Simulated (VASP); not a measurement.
# YCu2S2 (P-3m1) in VASP: settings compared

YCu2S2 is run at these levels: PBE, PBE+U, PBEsol+U, r2SCAN; tasks: single point.

Program: VASP 6.6.1. These are calculated values, not measurements. Logs are shortened: lines on timing, memory, paths and dates and some standing lists are left out, and cuts for length are marked.

**1. The cell of the first run**

Symmetry: P-3m1, No. 164, trigonal system. The conventional cell has a = 3.927 Å, b = 3.927 Å, c = 6.414 Å, α = 90.00°, β = 90.00°, γ = 120.00°. Y (site symmetry -3m) has 6 S at 2.84 Å and 6 Cu at 3.15 Å within 3.7 Å. Within 3.2 Å of Cu (site symmetry 3m) lie 4 S at 2.32 to 2.51 Å and 3 Cu at 3.04 Å and 3 Y at 3.15 Å. S (site symmetry 3m) has 4 Cu at 2.32 to 2.51 Å and 3 Y at 2.84 Å within 3.1 Å.

**2. Single point, PBE**

The input, INCAR:

```
ALGO = Normal ; EDIFF = 1E-6
ENCUT = 600 ; GGA = PE
GGA_COMPAT = False ; ISIF = 2
ISMEAR = -1 ; ISYM = 0
LASPH = True ; LCHARG = True
LELF = True ; LREAL = False
LVHAR = True ; LWAVE = False
NBANDS = 30 ; NELM = 120
PREC = Accurate ; SIGMA = 0.27211386245988
```

The input, KPOINTS:

```
Automatic mesh
0
Gamma
  4 1 1
  0.25 0.25 0.25
```

The input, POSCAR:

```
YCu2S2
1.0
    3.9274043162      0.0000000000      0.0000000000
   -1.9637021581      3.4012319087      0.0000000000
    0.0000000000      0.0000000000      6.4141120000
Y Cu S
1 2 2
Direct
    0.0000000000      0.0000000000      0.0000000000
    0.6666666667      0.3333333333      0.6583610000
    0.3333333333      0.6666666667      0.3416390000
    0.6666666667      0.3333333333      0.2673940000
    0.3333333333      0.6666666667      0.7326060000
```

Potentials or basis: VASP PAW PBE potentials, release 64 (Y_sv, Cu, S).

Command:

```sh
$ cat potpaw_PBE.64/Y_sv/POTCAR potpaw_PBE.64/Cu/POTCAR potpaw_PBE.64/S/POTCAR > POTCAR
$ mpirun -np 1 vasp_std > vasp.out
```

OUTCAR:

```text
EDIFF = 1E-6
   ENCUT = 600
   GGA = PE
   ISIF = 2
   ISMEAR = -1
   ISYM = 0
   LASPH = True
   LREAL = False
   NELM = 120
   PREC = Accurate

 ion  position               nearest neighbor table
   1  0.000  0.000  0.000-   4 2.84   5 2.84   5 2.84   4 2.84   4 2.84   5 2.84   2 3.15   3 3.15
                             3 3.15   2 3.15   3 3.15   2 3.15
   2  0.667  0.333  0.658-   5 2.32   5 2.32   5 2.32   4 2.51   1 3.15   1 3.15   1 3.15
   3  0.333  0.667  0.342-   4 2.32   4 2.32   4 2.32   5 2.51   1 3.15   1 3.15   1 3.15
   4  0.667  0.333  0.267-   3 2.32   3 2.32   3 2.32   2 2.51   1 2.84   1 2.84   1 2.84
   5  0.333  0.667  0.733-   2 2.32   2 2.32   2 2.32   3 2.51   1 2.84   1 2.84   1 2.84

IMPORTANT INFORMATION: All symmetrisations will be switched off!
NOSYMM: (Re-)initialisation of all symmetry stuff for point group C_1.

----------------------------------------------------------------------------------------

                                     Primitive cell

  volume of cell :      85.6798

  direct lattice vectors                    reciprocal lattice vectors
     3.927404316  0.000000000  0.000000000     0.254621098  0.147005560  0.000000000
    -1.963702158  3.401231909  0.000000000     0.000000000  0.294011119  0.000000000
     0.000000000  0.000000000  6.414112000     0.000000000  0.000000000  0.155906227

  length of vectors
     3.927404316  3.927404316  6.414112000     0.294011119  0.294011119  0.155906227

  position of ions in fractional coordinates (direct lattice)
     0.000000000  0.000000000  0.000000000
     0.666666667  0.333333333  0.658361000
     0.333333333  0.666666667  0.341639000
     0.666666667  0.333333333  0.267394000
     0.333333333  0.666666667  0.732606000

  ion indices of the primitive-cell ions
   primitive index   ion index
                 1           1
                 2           2
                 3           3
                 4           4
                 5           5

----------------------------------------------------------------------------------------

 KPOINTS: Automatic mesh

Automatic generation of k-mesh.
 Grid dimensions read from file:
 generate k-points for:    4    1    1

 Generating k-lattice:

  Cartesian coordinates                     Fractional coordinates (reciprocal lattice)
     0.063655275  0.036751390  0.000000000     0.250000000  0.000000000  0.000000000
     0.000000000  0.294011119  0.000000000     0.000000000  1.000000000  0.000000000
     0.000000000  0.000000000  0.155906227     0.000000000  0.000000000  1.000000000

  Length of vectors
     0.073502780  0.294011119  0.155906227

  Shift w.r.t. Gamma in fractional coordinates (k-lattice)
     0.250000000  0.250000000  0.250000000

 -----------------------------------------------------------------------------
|                                                                             |
|           W    W    AA    RRRRR   N    N  II  N    N   GGGG   !!!           |
|           W    W   A  A   R    R  NN   N  II  NN   N  G    G  !!!           |
|           W    W  A    A  R    R  N N  N  II  N N  N  G       !!!           |
|           W WW W  AAAAAA  RRRRR   N  N N  II  N  N N  G  GGG   !            |
|           WW  WW  A    A  R   R   N   NN  II  N   NN  G    G                |
|           W    W  A    A  R    R  N    N  II  N    N   GGGG   !!!           |
|                                                                             |
|     Your reciprocal lattice and k-lattice belong to different lattice       |
|     classes:                                                                |
|                                                                             |
|        The reciprocal lattice is hexagonal,                                 |
|        whereas your k-lattice is simple orthorhombic.                       |
|                                                                             |
|     Results are often still useful ...                                      |
|                                                                             |
 -----------------------------------------------------------------------------

 WARNING: IBZKPT: internal override: KBLOWUP is changed to .FALSE.
      ... skipping the blow-up phase ...

 Subroutine IBZKPT returns following result:
 ===========================================

 Found      4 irreducible k-points:

 Following reciprocal coordinates:
            Coordinates               Weight
  0.062500  0.250000  0.250000      1.000000
  0.312500  0.250000  0.250000      1.000000
 -0.437500  0.250000  0.250000      1.000000
 -0.187500  0.250000  0.250000      1.000000
   k-points           NKPTS =      4   k-points in BZ     NKDIM =      4   number of bands    NBANDS=     30
   number of dos      NEDOS =    301   number of ions     NIONS =      5
   total plane-waves  NPLWV =  55296
   dimension x,y,z NGX =    32 NGY =   32 NGZ =   54
   dimension x,y,z NGXF=    64 NGYF=   64 NGZF=  108
   ions per type =               1   2   2
   NGX,Y,Z   is equivalent  to a cutoff of  13.55, 13.55, 14.00 a.u.
   NGXF,Y,Z  is equivalent  to a cutoff of  27.09, 27.09, 27.99 a.u.
 SYSTEM =  unknown system
   PREC   = accura    normal or accurate (medium, high low for compatibility)
   ISTART =      0    job   : 0-new  1-cont  2-samecut
   ICHARG =      2    charge: 1-file 2-atom 10-const
   ISPIN  =      1    spin polarized calculation?
   LNONCOLLINEAR =      F non collinear calculations
   LSORBIT =      F    spin-orbit coupling
   LASPH  =      T    aspherical Exc in radial PAW
   ENCUT  =  600.0 eV  44.10 Ry    6.64 a.u.   7.84  7.84 12.81*2*pi/ulx,y,z
   NELM   =    120;   NELMIN=  2; NELMDL= -5     # of ELM steps
   EDIFF  = 0.1E-05   stopping-criterion for ELM
   LREAL  =      F    real-space projection
   EDIFFG = 0.1E-04   stopping-criterion for IOM
   NSW    =      0    number of steps for IOM
   IBRION =     -1    ionic relax: 0-MD 1-quasi-New 2-CG
   NFREE  =      0    steps in history (QN), initial steepest desc. (CG)
   ISIF   =      2    stress and relaxation
   ISYM   =      0    0-nonsym 1-usesym 2-fastsym
   POTIM  = 0.5000    time-step for ionic-motion
   TEBEG  =    0.0;   TEEND  =   0.0 temperature during run
   PSTRESS=    0.0 pullay stress
   NELECT =      45.0000    total number of electrons
   NUPDOWN=      -1.0000    fix difference up-down
   EMIN   =  10.00;   EMAX   =-10.00  energy-range for DOS
   EFERMI =   0.00;   METHOD = LEGACY
   ISMEAR =    -1;   SIGMA  =   0.27  broadening in eV -4-tet -1-fermi 0-gaus
   EFERMI_NEDOS =   21; number of points for ismear=-14 and -15
   IALGO  =     38    algorithm
   IMIX   =      4    mixing-type and parameters
     AMIX     =   0.40;   BMIX     =  1.00
     AMIX_MAG =   1.60;   BMIX_MAG =  1.00
  volume/ion in A,a.u.               =      17.14       115.64
  Fermi-wavevector in a.u.,A,eV,Ry     =   1.320848  2.496041 23.737264  1.744640
  Thomas-Fermi vector in A             =   2.450645
   LORBIT       =      0    0 simple, 1 ext, 2 COOP (PROOUT), +10 PAW based schemes
   GGA     = PE    functional components
   LHFCALC =     F    Hartree Fock is set to
   AEXX    =    0.0000 exact exchange contribution
   IVDW    =     0    specifies the selected vdW correction
   LEPSILON=     F    determine dielectric tensor
   LRPA    =     F    only Hartree local field effects (RPA)
 non-spin polarized calculation
  energy-cutoff  :      600.00
  volume of cell :       85.68
 maximum number of plane-waves:      2870
   NGX = 15   NGY = 15   NGZ = 25

 number of electron      45.0000007 magnetization

 Free energy of the ion-electron system (eV)
  ---------------------------------------------------
  ext. energy  EPLUGINS =         0.00000000
  ---------------------------------------------------
  free energy    TOTEN  =       -26.50398242 eV

  energy without entropy =      -26.03081132  energy(sigma->0) =      -26.26739687

 E-fermi :   7.5409     XC(G=0): -10.8589

 val. band max:        7.3547073324   @ k =   0.0625   0.2500   0.2500
 cond. band min:       7.5412005304   @ k =  -0.1875   0.2500   0.2500
 fundamental gap:      0.1864931980
 Fermi energy:         7.5409487936

 k-point     1 :       0.0625    0.2500    0.2500
  band No.  band energies     occupation
      1     -36.1386      2.00000
      2     -16.2649      2.00000
      3     -16.2451      2.00000
      4     -16.1328      2.00000
      5      -7.7528      2.00000
      6      -7.4054      2.00000
      7       0.1723      2.00000
      8       0.4766      2.00000
      9       1.0545      2.00000
     10       1.4174      2.00000
     11       1.5783      2.00000
     12       1.7984      2.00000
     13       3.2708      2.00000
     14       3.4586      2.00000
     15       3.6163      2.00000
     16       3.7717      2.00000
     17       3.8444      2.00000
     18       4.1973      1.99999
     19       4.4007      1.99998
     20       4.6134      1.99996
     21       4.8184      1.99991
     22       5.0676      1.99977
     23       7.3547      1.32945
     24       8.3130      0.11071
     25       9.4547      0.00176
     26       9.5652      0.00118
     27       9.9543      0.00028
     28      10.4413      0.00005
     29      11.1105      0.00000
     30      12.1121      0.00000

 k-point     2 :       0.3125    0.2500    0.2500
  band No.  band energies     occupation
      1     -36.1314      2.00000
      2     -16.2888      2.00000
      3     -16.2543      2.00000
      4     -16.2046      2.00000
      5      -7.4183      2.00000
      6      -7.2543      2.00000
      7      -0.0495      2.00000
      8       0.0595      2.00000
      9       0.8797      2.00000
     10       1.4056      2.00000
     11       1.6859      2.00000
     12       1.7002      2.00000
     13       3.2205      2.00000
     14       3.2943      2.00000
     15       3.5553      2.00000
     16       3.6363      2.00000
     17       3.7350      2.00000
     18       3.9221      2.00000
     19       4.0309      1.99999
     20       4.3374      1.99998
     21       4.5464      1.99997
     22       4.7882      1.99992
     23       7.9512      0.36255
     24       8.6621      0.03196
     25       9.5652      0.00117
     26       9.7734      0.00055
     27      10.3730      0.00006
     28      11.1566      0.00000
     29      11.7836      0.00000
     30      12.0368      0.00000

 k-point     3 :      -0.4375    0.2500    0.2500
  band No.  band energies     occupation
      1     -36.1343      2.00000
      2     -16.3162      2.00000
      3     -16.2411      2.00000
      4     -16.1469      2.00000
      5      -7.5991      2.00000
      6      -7.2743      2.00000
      7      -0.0251      2.00000
      8       0.0987      2.00000
      9       1.1503      2.00000
     10       1.4635      2.00000
     11       1.6098      2.00000
     12       1.7775      2.00000
     13       3.2665      2.00000
     14       3.4665      2.00000
     15       3.5435      2.00000
     16       3.6696      2.00000
     17       3.7842      2.00000
     18       3.9309      2.00000
     19       4.1383      1.99999
     20       4.3548      1.99998
     21       4.6863      1.99994
     22       5.1006      1.99975
     23       7.6590      0.78648
     24       8.4996      0.05733
     25       9.1465      0.00546
     26       9.9795      0.00026
     27      10.1192      0.00015
     28      10.4927      0.00004
     29      11.3695      0.00000
     30      12.1763      0.00000

 k-point     4 :      -0.1875    0.2500    0.2500
  band No.  band energies     occupation
      1     -36.1415      2.00000
      2     -16.2774      2.00000
      3     -16.2345      2.00000
      4     -16.0870      2.00000
      5      -7.9472      2.00000
      6      -7.3856      2.00000
      7       0.1564      2.00000
      8       0.5486      2.00000
      9       1.1946      2.00000
     10       1.3510      2.00000
     11       1.5618      2.00000
     12       1.9293      2.00000
     13       3.3221      2.00000
     14       3.3953      2.00000
     15       3.6537      2.00000
     16       3.7603      2.00000
     17       3.8851      2.00000
     18       4.3357      1.99998
     19       4.5620      1.99996
     20       4.8090      1.99991
     21       5.3236      1.99942
     22       5.5329      1.99875
     23       7.5412      0.99954
     24       8.0510      0.26605
     25       8.6172      0.03760
     26       9.0500      0.00778
     27       9.4291      0.00194
     28       9.8238      0.00045
     29      10.4153      0.00005
     30      11.5141      0.00000

------------------------ aborting loop because EDIFF is reached ----------------------------------------

  FORCE on cell =-STRESS in cart. coord.  units (eV):
  Direction    XX          YY          ZZ          XY          YZ          ZX
  --------------------------------------------------------------------------------------
  -------------------------------------------------------------------------------------
  Total        1.1653605     -0.7089828      0.9485864     -0.2605049     -1.0331963      0.8233892
  in kB       21.7917690    -13.2576899     17.7381801     -4.8713351    -19.3203515     15.3970448
  external PRESSURE =       8.7574197 kB  Pullay stress =       0.0000000 kB

 VOLUME and BASIS-vectors are now :
 -----------------------------------------------------------------------------
  energy-cutoff  :      600.00
  volume of cell :       85.68
      direct lattice vectors                 reciprocal lattice vectors
     3.927404316  0.000000000  0.000000000     0.254621098  0.147005560  0.000000000
    -1.963702158  3.401231909  0.000000000     0.000000000  0.294011119  0.000000000
     0.000000000  0.000000000  6.414112000     0.000000000  0.000000000  0.155906227

 POSITION                                       TOTAL-FORCE (eV/Angst)
 -----------------------------------------------------------------------------------
      0.00000      0.00000      0.00000        -0.000004      0.000033      0.000075
      1.96370      1.13374      4.22280        -0.105214     -0.037575      0.044800
     -0.00000      2.26749      2.19131         0.105234      0.037576     -0.044741
      1.96370      1.13374      1.71510        -0.127830     -0.027845      0.054875
     -0.00000      2.26749      4.69902         0.127814      0.027811     -0.055010
 -----------------------------------------------------------------------------------
    total drift:                                0.000031     -0.000060     -0.000022

  FREE ENERGIE OF THE ION-ELECTRON SYSTEM (eV)
  ---------------------------------------------------
  free  energy   TOTEN  =       -26.5039824169 eV

  energy  without entropy=      -26.0308113221  energy(sigma->0) =      -26.26739687
```

Wall time 61 s (1 thread of Intel Xeon 8259CL, shared host); peak memory 0.24 GiB.

Results:

```yaml
Free_energy: -26.5040 eV
Pressure: 0.9 GPa
Largest_force: 0.142 eV/Å
Band_gap_on_the_k_mesh: zero (an odd number of electrons rules out a gap without spin polarisation)
```

Forces on the atoms (eV/Å):
```
Y    0.000  0.000  0.000
Cu  -0.105 -0.038  0.045
Cu   0.105  0.038 -0.045
S   -0.128 -0.028  0.055
S    0.128  0.028 -0.055
```

Levels at points of the mesh, in eV from the Fermi level:
```
           k point  band 18  band 19  band 20  band 21  band 22  band 23  band 24  band 25  band 26  band 27
(0.06, 0.25, 0.25)    -3.34    -3.14    -2.93    -2.72    -2.47    -0.19     0.77     1.91     2.02     2.41
```

Caveat: the k points lie up to 0.80 Å⁻¹ apart, too coarse for converged energies and pressures of a metal; so wide a smearing shifts energies and pressures.

(Continued in part 2 of 3.)

The gap in the log of VASP goes by the Fermi energy; the results here count the filled bands.